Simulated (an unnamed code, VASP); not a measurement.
One calculation of Cu, two programs

The input INCAR:

```
SYSTEM = Cu
PREC = Accurate
ENCUT = 520
EDIFF = 1E-7
ISMEAR = 0
SIGMA = 0.15
LREAL = .FALSE.
LASPH = .TRUE.
NELM = 80
ALGO = Normal
ISIF = 2
LWAVE = .FALSE.
LCHARG = .FALSE.
NBANDS = 12
```

The input KPOINTS:

```
regular mesh
0
G
  22 22 22
  0 0 0
```

File POSCAR:

```
Cu
1.0
   -1.3917000000      1.3917000000      1.3243000000
    1.3917000000     -1.3917000000      1.3243000000
    1.3917000000      1.3917000000     -1.3243000000
Cu
1
Direct
    0.0000000000      0.0000000000      0.0000000000
```

Input for the unnamed code:

```yaml
crystal:
  lattice:
    - [-1.3917, 1.3917, 1.3243]
    - [1.3917, -1.3917, 1.3243]
    - [1.3917, 1.3917, -1.3243]
  atoms:
    - { symbol: Cu, position: [0.0, 0.0, 0.0] }
basis:
  ecutwfc: 520.0
kpoints:
  mp_grid: { grid: [22, 22, 22] }
hamiltonian:
  xc: lda
  pseudopotentials: { kind: paw, paw: { folder: soft_1 } }
scf:
  occupations: { method: gaussian, width: 0.15 }
output:
  forces: true
  stress: true
  eigenvalues: true
```

Alike in both runs: task single point; functional LDA; k mesh 22 × 22 × 22; occupations gaussian, width 0.15 eV; no spin polarisation.

```csv
,VASP,unnamed code
version,VASP 6.6.1,unnamed code
potentials or method,"VASP PAW LDA potentials, release 64 (Cu)","scalar-relativistic, plane waves, PAW"
plane-wave cutoff (eV),520,520
valence electrons in the cell,11,19
```

|  | VASP | unnamed code | unnamed code less VASP |
| --- | --- | --- | --- |
| gap on the k mesh at the Fermi level (eV) | none | none | - |
| pressure (GPa) | 14.7 | 13.7 | -0.98 |
| traceless stress, the component that is largest in VASP (GPa) | 0.09 | 0.09 | +0.003 |

The unnamed code warns that its potentials were made for another functional, while VASP's fit it. LDA's correlation is that of Perdew and Zunger in VASP and of Perdew and Wang (1992) in the unnamed code. A gap of «none» marks a metal or a gap that the smearing closes. VASP's potentials hold 11 valence electrons a cell and the unnamed code's 19, so a difference there can come from the potentials and not from the codes.

Time and hardware:

|  | unnamed code | VASP |
| --- | --- | --- |
| wall time | 3.1 s | not given |
| run on | 1 thread | 1 core |
| processor | AMD EPYC 9R45 (Zen 5) | Intel Xeon Platinum 8275CL (Skylake/Cascade Lake) |
| launch command | `dft run input.yaml --threads 1 --pin off --max-ram 2048MiB --backend cpu --events-out ev --progress --plain --runs-dir out` | `mpirun -np 1 vasp_std > vasp.out` |

Each run was timed once on a host shared with other jobs, which can slow it. A run may also have computed things that aren't shown. The unnamed code was a development build.
